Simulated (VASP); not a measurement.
# Zn2BF in VASP: notebook

The runs below take Zn2BF through single point, with PBE.

Program: VASP 6.6.1. These are calculated values, not measurements. Logs are shortened: lines on timing, memory, paths and dates and some standing lists are left out, and cuts for length are marked.

## 1. The cell of the first run

The typed cell holds 4 atoms: a = 2.516 Å, b = 4.079 Å, c = 4.299 Å, α = 90.00°, β = 90.00°, γ = 90.00°.

The cell was generated, and may not be a known phase.

## 2. Single point, PBE

Input file INCAR:

```
SYSTEM = Zn2BF
  PREC = Accurate
  ENCUT = 600
  EDIFF = 1E-6
  ISMEAR = 0
  SIGMA = 0.15
  LREAL = .FALSE.
  LASPH = .TRUE.
  NELM = 120
  ALGO = Normal
  ISIF = 2
  LWAVE = .FALSE.
  LCHARG = .TRUE.
  GGA = PE
  LELF = .TRUE.
  LVHAR = .TRUE.
  NBANDS = 25
  GGA_COMPAT = .FALSE.
```

Input file KPOINTS:

```
Automatic mesh
0
G
  5 3 3
  0 0 0
```

Input file POSCAR:

```
Zn2BF
1.0
    2.5159135737      0.0000000000      0.0000000000
    0.0000000000      4.0792001731      0.0000000000
    0.0000000000      0.0000000000      4.2991966513
Zn B F
2 1 1
Direct
    0.0000000000      0.5000000000      0.7505196037
    0.0000000000      0.0000000000      0.2505896141
    0.5000000000      0.5000000000      0.2496423278
    0.5000000000      0.0000000000      0.7492474744
```

Potentials or basis: VASP PAW PBE potentials, release 64 (Zn, B, F).

Command:

```console
$ cat potpaw_PBE.64/Zn/POTCAR potpaw_PBE.64/B/POTCAR potpaw_PBE.64/F/POTCAR > POTCAR
$ mpirun -np 1 vasp_std > vasp.out
```

OUTCAR:

```text
SYSTEM = Zn2BF
   PREC = Accurate
   ENCUT = 600
   EDIFF = 1E-6
   ISMEAR = 0
   LREAL = .FALSE.
   LASPH = .TRUE.
   NELM = 120
   ISIF = 2
   GGA = PE

 ion  position               nearest neighbor table
   1  0.000  0.500  0.751-   4 2.40   4 2.40   4 2.40   4 2.40   3 2.49   3 2.49   3 2.49   3 2.49
                             2 2.96   2 2.96   2 2.96   2 2.96
   2  0.000  0.000  0.251-   3 2.40   3 2.40   3 2.40   3 2.40   1 2.96   1 2.96   1 2.96   1 2.96

   3  0.500  0.500  0.250-   2 2.40   2 2.40   2 2.40   2 2.40   1 2.49   1 2.49   1 2.49   1 2.49

   4  0.500  0.000  0.749-   1 2.40   1 2.40   1 2.40   1 2.40

  LATTYP: Found a simple orthorhombic cell.
 ALAT       =     2.5159135737
 B/A-ratio  =     1.6213594202
 C/A-ratio  =     1.7088014057

  Lattice vectors:

 A1 = (   2.5159135737,   0.0000000000,   0.0000000000)
 A2 = (   0.0000000000,   4.0792001731,   0.0000000000)
 A3 = (   0.0000000000,   0.0000000000,   4.2991966513)

Analysis of symmetry for initial positions (statically):
=====================================================================
 Subroutine PRICEL returns:
 Original cell was already a primitive cell.

 Routine SETGRP: Setting up the symmetry group for a
 simple orthorhombic supercell.

 Subroutine GETGRP returns: Found  4 space group operations
 (whereof  4 operations were pure point group operations)
 out of a pool of  8 trial point group operations.

The static configuration has the point symmetry C_2v.

Analysis of symmetry for dynamics (positions and initial velocities):
=====================================================================
 Subroutine PRICEL returns:
 Original cell was already a primitive cell.

 Routine SETGRP: Setting up the symmetry group for a
 simple orthorhombic supercell.

 Subroutine GETGRP returns: Found  4 space group operations
 (whereof  4 operations were pure point group operations)
 out of a pool of  8 trial point group operations.

The dynamic configuration has the point symmetry C_2v.

 Subroutine INISYM returns: Found  4 space group operations
 (whereof  4 operations are pure point group operations),
 and found     1 'primitive' translations

----------------------------------------------------------------------------------------

                                     Primitive cell

  volume of cell :      44.1223

  direct lattice vectors                    reciprocal lattice vectors
     2.515913574  0.000000000  0.000000000     0.397469933  0.000000000  0.000000000
     0.000000000  4.079200173  0.000000000     0.000000000  0.245146097  0.000000000
     0.000000000  0.000000000  4.299196651     0.000000000  0.000000000  0.232601595

  length of vectors
     2.515913574  4.079200173  4.299196651     0.397469933  0.245146097  0.232601595

  position of ions in fractional coordinates (direct lattice)
     0.000000000  0.500000000  0.750519604
     0.000000000  0.000000000  0.250589614
     0.500000000  0.500000000  0.249642328
     0.500000000  0.000000000  0.749247474

  ion indices of the primitive-cell ions
   primitive index   ion index
                 1           1
                 2           2
                 3           3
                 4           4

----------------------------------------------------------------------------------------

 KPOINTS: Automatic mesh

Automatic generation of k-mesh.
 Grid dimensions read from file:
 generate k-points for:    5    3    3

 Generating k-lattice:

  Cartesian coordinates                     Fractional coordinates (reciprocal lattice)
     0.079493987  0.000000000  0.000000000     0.200000000  0.000000000  0.000000000
     0.000000000  0.081715366  0.000000000     0.000000000  0.333333333  0.000000000
     0.000000000  0.000000000  0.077533865     0.000000000  0.000000000  0.333333333

  Length of vectors
     0.079493987  0.081715366  0.077533865

  Shift w.r.t. Gamma in fractional coordinates (k-lattice)
     0.000000000  0.000000000  0.000000000

 Subroutine IBZKPT returns following result:
 ===========================================

 Found     12 irreducible k-points:

 Following reciprocal coordinates:
            Coordinates               Weight
  0.000000  0.000000  0.000000      1.000000
  0.200000  0.000000  0.000000      2.000000
  0.400000  0.000000  0.000000      2.000000
  0.000000  0.333333  0.000000      2.000000
  0.200000  0.333333  0.000000      4.000000
  0.400000  0.333333  0.000000      4.000000
  0.000000  0.000000  0.333333      2.000000
  0.200000  0.000000  0.333333      4.000000
  0.400000  0.000000  0.333333      4.000000
  0.000000  0.333333  0.333333      4.000000
  0.200000  0.333333  0.333333      8.000000
  0.400000  0.333333  0.333333      8.000000
   k-points           NKPTS =     12   k-points in BZ     NKDIM =     12   number of bands    NBANDS=     25
   number of dos      NEDOS =    301   number of ions     NIONS =      4
   total plane-waves  NPLWV =  25920
   dimension x,y,z NGX =    20 NGY =   36 NGZ =   36
   dimension x,y,z NGXF=    40 NGYF=   72 NGZF=   72
   ions per type =               2   1   1
   NGX,Y,Z   is equivalent  to a cutoff of  13.22, 14.67, 13.92 a.u.
   NGXF,Y,Z  is equivalent  to a cutoff of  26.43, 29.34, 27.84 a.u.
 SYSTEM =  Zn2BF
   PREC   = accura    normal or accurate (medium, high low for compatibility)
   ISTART =      0    job   : 0-new  1-cont  2-samecut
   ICHARG =      2    charge: 1-file 2-atom 10-const
   ISPIN  =      1    spin polarized calculation?
   LNONCOLLINEAR =      F non collinear calculations
   LSORBIT =      F    spin-orbit coupling
   LASPH  =      T    aspherical Exc in radial PAW
   ENCUT  =  600.0 eV  44.10 Ry    6.64 a.u.   5.02  8.15  8.59*2*pi/ulx,y,z
   NELM   =    120;   NELMIN=  2; NELMDL= -5     # of ELM steps
   EDIFF  = 0.1E-05   stopping-criterion for ELM
   LREAL  =      F    real-space projection
   EDIFFG = 0.1E-04   stopping-criterion for IOM
   NSW    =      0    number of steps for IOM
   IBRION =     -1    ionic relax: 0-MD 1-quasi-New 2-CG
   NFREE  =      0    steps in history (QN), initial steepest desc. (CG)
   ISIF   =      2    stress and relaxation
   ISYM   =      2    0-nonsym 1-usesym 2-fastsym
   POTIM  = 0.5000    time-step for ionic-motion
   TEBEG  =    0.0;   TEEND  =   0.0 temperature during run
   PSTRESS=    0.0 pullay stress
   NELECT =      34.0000    total number of electrons
   NUPDOWN=      -1.0000    fix difference up-down
   EMIN   =  10.00;   EMAX   =-10.00  energy-range for DOS
   EFERMI =   0.00;   METHOD = LEGACY
   ISMEAR =     0;   SIGMA  =   0.15  broadening in eV -4-tet -1-fermi 0-gaus
   EFERMI_NEDOS =   21; number of points for ismear=-14 and -15
   IALGO  =     38    algorithm
   IMIX   =      4    mixing-type and parameters
     AMIX     =   0.40;   BMIX     =  1.00
     AMIX_MAG =   1.60;   BMIX_MAG =  1.00
  volume/ion in A,a.u.               =      11.03        74.44
  Fermi-wavevector in a.u.,A,eV,Ry     =   1.500889  2.836268 30.649389  2.252667
  Thomas-Fermi vector in A             =   2.612331
   LORBIT       =      0    0 simple, 1 ext, 2 COOP (PROOUT), +10 PAW based schemes
   GGA     = PE    functional components
   LHFCALC =     F    Hartree Fock is set to
   AEXX    =    0.0000 exact exchange contribution
   IVDW    =     0    specifies the selected vdW correction
   LEPSILON=     F    determine dielectric tensor
   LRPA    =     F    only Hartree local field effects (RPA)
 non-spin polarized calculation
 Gauss-broadening in eV      SIGMA  =   0.15
  energy-cutoff  :      600.00
  volume of cell :       44.12
 maximum number of plane-waves:      1492
   NGX = 11   NGY = 17   NGZ = 17

 number of electron      33.9999999 magnetization

 Free energy of the ion-electron system (eV)
  ---------------------------------------------------
  ext. energy  EPLUGINS =         0.00000000
  ---------------------------------------------------
  free energy    TOTEN  =       -11.16793851 eV

  energy without entropy =      -11.15610913  energy(sigma->0) =      -11.16202382

 E-fermi :   3.1949     XC(G=0): -11.7904

 val. band max:        2.9881453755   @ k =   0.4000   0.3333   0.3333
 cond. band min:       3.2823880270   @ k =   0.2000   0.0000   0.0000
 fundamental gap:      0.2942426515
 Fermi energy:         3.1948614049

 k-point     1 :       0.0000    0.0000    0.0000
  band No.  band energies     occupation
      1     -20.1923      2.00000
      2      -6.9343      2.00000
      3      -4.3653      2.00000
      4      -4.2609      2.00000
      5      -3.9167      2.00000
      6      -3.2912      2.00000
[... 17 lines left out ...]
     24      17.4215      0.00000
     25      18.9212      0.00000

 k-point     2 :       0.2000    0.0000    0.0000
  band No.  band energies     occupation
      1     -19.9831      2.00000
      2      -6.1898      2.00000
      3      -4.0463      2.00000
      4      -4.0206      2.00000
      5      -3.9748      2.00000
      6      -3.8459      2.00000
[... 17 lines left out ...]
     24      16.0806      0.00000
     25      16.9497      0.00000

 k-point     3 :       0.4000    0.0000    0.0000
  band No.  band energies     occupation
      1     -19.6187      2.00000
      2      -4.7952      2.00000
      3      -4.5491      2.00000
      4      -4.4713      2.00000
      5      -4.3703      2.00000
      6      -3.8531      2.00000
[... 17 lines left out ...]
     24      12.1157      0.00000
     25      15.6638      0.00000

 k-point     4 :       0.0000    0.3333    0.0000
  band No.  band energies     occupation
      1     -20.1583      2.00000
      2      -6.7011      2.00000
      3      -4.5317      2.00000
      4      -4.3276      2.00000
      5      -3.9124      2.00000
      6      -3.8347      2.00000
[... 17 lines left out ...]
     24      16.8883      0.00000
     25      19.0656      0.00000

 k-point     5 :       0.2000    0.3333    0.0000
  band No.  band energies     occupation
      1     -19.9600      2.00000
      2      -5.9973      2.00000
      3      -4.1258      2.00000
      4      -3.9498      2.00000
      5      -3.9460      2.00000
      6      -3.7763      2.00000
[... 17 lines left out ...]
     24      15.3232      0.00000
     25      16.0383      0.00000

 k-point     6 :       0.4000    0.3333    0.0000
  band No.  band energies     occupation
      1     -19.6157      2.00000
      2      -4.7384      2.00000
      3      -4.2868      2.00000
      4      -4.1597      2.00000
      5      -3.9684      2.00000
      6      -3.9268      2.00000
[... 17 lines left out ...]
     24      12.3301      0.00000
     25      14.8101      0.00000

 k-point     7 :       0.0000    0.0000    0.3333
  band No.  band energies     occupation
      1     -20.1709      2.00000
      2      -6.8106      2.00000
      3      -4.4634      2.00000
      4      -4.2871      2.00000
      5      -3.8530      2.00000
      6      -3.7834      2.00000
[... 17 lines left out ...]
     24      17.0668      0.00000
     25      18.9219      0.00000

 k-point     8 :       0.2000    0.0000    0.3333
  band No.  band energies     occupation
      1     -19.9684      2.00000
      2      -6.0894      2.00000
      3      -4.0199      2.00000
      4      -3.9965      2.00000
      5      -3.9691      2.00000
      6      -3.7556      2.00000
[... 17 lines left out ...]
     24      15.7546      0.00000
     25      15.8321      0.00000

 k-point     9 :       0.4000    0.0000    0.3333
  band No.  band energies     occupation
      1     -19.6165      2.00000
      2      -4.7381      2.00000
      3      -4.4212      2.00000
      4      -4.2545      2.00000
      5      -3.9923      2.00000
      6      -3.9793      2.00000
[... 17 lines left out ...]
     24      12.6113      0.00000
     25      14.4421      0.00000

 k-point    10 :       0.0000    0.3333    0.3333
  band No.  band energies     occupation
      1     -20.1383      2.00000
      2      -6.2035      2.00000
      3      -5.0191      2.00000
      4      -4.3984      2.00000
      5      -4.0750      2.00000
      6      -4.0517      2.00000
[... 17 lines left out ...]
     24      16.2205      0.00000
     25      18.2357      0.00000

 k-point    11 :       0.2000    0.3333    0.3333
  band No.  band energies     occupation
      1     -19.9464      2.00000
      2      -5.5617      2.00000
      3      -4.4202      2.00000
      4      -4.1024      2.00000
      5      -3.9258      2.00000
      6      -3.8104      2.00000
[... 17 lines left out ...]
     24      15.2616      0.00000
     25      16.1312      0.00000

 k-point    12 :       0.4000    0.3333    0.3333
  band No.  band energies     occupation
      1     -19.6139      2.00000
      2      -4.7679      2.00000
      3      -4.0495      2.00000
      4      -3.9630      2.00000
      5      -3.7744      2.00000
      6      -3.7180      2.00000
[... 17 lines left out ...]
     24      14.8458      0.00000
     25      16.4829      0.00000

------------------------ aborting loop because EDIFF is reached ----------------------------------------

  FORCE on cell =-STRESS in cart. coord.  units (eV):
  Direction    XX          YY          ZZ          XY          YZ          ZX
  --------------------------------------------------------------------------------------
  -------------------------------------------------------------------------------------
  Total       -0.0102257     -0.1464396     -0.0201991      0.0000000      0.0000000      0.0000000
  in kB       -0.3713159     -5.3175419     -0.7334737      0.0000000      0.0000000      0.0000000
  external PRESSURE =      -2.1407772 kB  Pullay stress =       0.0000000 kB

 VOLUME and BASIS-vectors are now :
 -----------------------------------------------------------------------------
  energy-cutoff  :      600.00
  volume of cell :       44.12
      direct lattice vectors                 reciprocal lattice vectors
     2.515913574  0.000000000  0.000000000     0.397469933  0.000000000  0.000000000
     0.000000000  4.079200173  0.000000000     0.000000000  0.245146097  0.000000000
     0.000000000  0.000000000  4.299196651     0.000000000  0.000000000  0.232601595

 POSITION                                       TOTAL-FORCE (eV/Angst)
 -----------------------------------------------------------------------------------
      0.00000      2.03960      3.22663         0.000000      0.000000      0.001373
      0.00000      0.00000      1.07733         0.000000      0.000000     -0.003356
      1.25796      2.03960      1.07326         0.000000      0.000000     -0.001920
      1.25796      0.00000      3.22116         0.000000      0.000000      0.003902
 -----------------------------------------------------------------------------------
    total drift:                               -0.000000      0.000000      0.000049

  FREE ENERGIE OF THE ION-ELECTRON SYSTEM (eV)
  ---------------------------------------------------
  free  energy   TOTEN  =       -11.1679385110 eV

  energy  without entropy=      -11.1561091310  energy(sigma->0) =      -11.16202382
```

It took 11 s on 1 thread of AMD EPYC 9R45 (Zen 5), shared host; peak memory 0.13 GiB.

What came out:

- Free energy: -11.1679 eV
- Pressure: -0.2 GPa
- Largest force: 0.004 eV/Å
- Band gap on the k mesh: zero (bands 17 and 18 overlap by 2.50 eV)

Forces in eV/Å, atoms in the order of the input:
```
Zn   0.000  0.000  0.001
Zn   0.000  0.000 -0.003
B    0.000  0.000 -0.002
F    0.000  0.000  0.004
```

Levels at points of the mesh, in eV from the Fermi level:
```
           k point  band 13  band 14  band 15  band 16  band 17  band 18  band 19  band 20  band 21  band 22
(0.00, 0.00, 0.00)    -6.01    -5.98    -3.06    -1.22    -1.20    -0.59     2.45     6.93     9.34     9.73
```

Caveat: the k points lie up to 0.51 Å⁻¹ apart, too coarse for converged energies and pressures of a metal.

## 3. Single point, PBE

This run uses another cell than the first one, of 11.44 Å³/atom.

Input file INCAR:

```
SYSTEM = Zn2BF
PREC = Accurate
ENCUT = 600
EDIFF = 1E-6
ISMEAR = 0
SIGMA = 0.15
LREAL = .False.
LASPH = .True.
NELM = 120
ALGO = Normal
ISIF = 2
LWAVE = .False.
LCHARG = .False.
GGA = PE
NBANDS = 25
GGA_COMPAT = .False.
```

Input file KPOINTS:

```
Automatic mesh
0
Gamma
  5 5 2
  0 0 0
```

Input file POSCAR:

```
Zn2BF
1.0
    2.6944957374      0.0000000000      0.0000000000
    0.0000000000      2.6944957374      0.0000000000
    0.0000000000      0.0000000000      6.3022173384
Zn B F
2 1 1
Direct
    0.5000000000      0.5000000000      0.2737893374
    0.5000000000      0.5000000000      0.7262106626
    0.0000000000      0.0000000000      0.5000000000
    0.0000000000      0.0000000000      0.0000000000
```

Potentials or basis: VASP PAW PBE potentials, release 64 (Zn, B, F).

Command:

```console
$ cat potpaw_PBE.64/Zn/POTCAR potpaw_PBE.64/B/POTCAR potpaw_PBE.64/F/POTCAR > POTCAR
$ mpirun -np 1 vasp_std > vasp.out
```

Run time: 11 s. Hardware: 1 thread of AMD EPYC 9R45 (Zen 5), shared host; peak memory 0.14 GiB.

It converged, with:

| Property | Result |
| --- | --- |
| Free energy | -10.9425 eV |
| Pressure | -0.2 GPa |
| Largest force | 0.006 eV/Å |
| Band gap on the k mesh | zero (bands 17 and 18 overlap by 1.82 eV) |

Forces in eV/Å, atoms in the order of the input:
```
Zn   0.000  0.000 -0.006
Zn   0.000  0.000  0.006
B    0.000  0.000  0.000
F    0.000  0.000  0.000
```

Stress tensor (GPa, compression positive):
```
-0.24  0.00  0.00
 0.00 -0.24  0.00
 0.00  0.00 -0.09
```

Levels at points of the mesh, in eV from the Fermi level:
```
           k point  band 13  band 14  band 15  band 16  band 17  band 18  band 19  band 20  band 21  band 22
(0.00, 0.00, 0.00)    -7.25    -4.20    -4.20    -3.99    -1.93     3.28     3.28     4.66     8.98    10.54
(0.00, 0.00, 0.50)    -6.44    -6.43    -4.19    -4.19     1.33     1.62     3.25     3.25    10.51    11.14
```

Caveat: the k points lie up to 0.50 Å⁻¹ apart, too coarse for converged energies and pressures of a metal.

[end of part 1 of 2]

The gap in the log of VASP goes by the Fermi energy; the results here count the filled bands.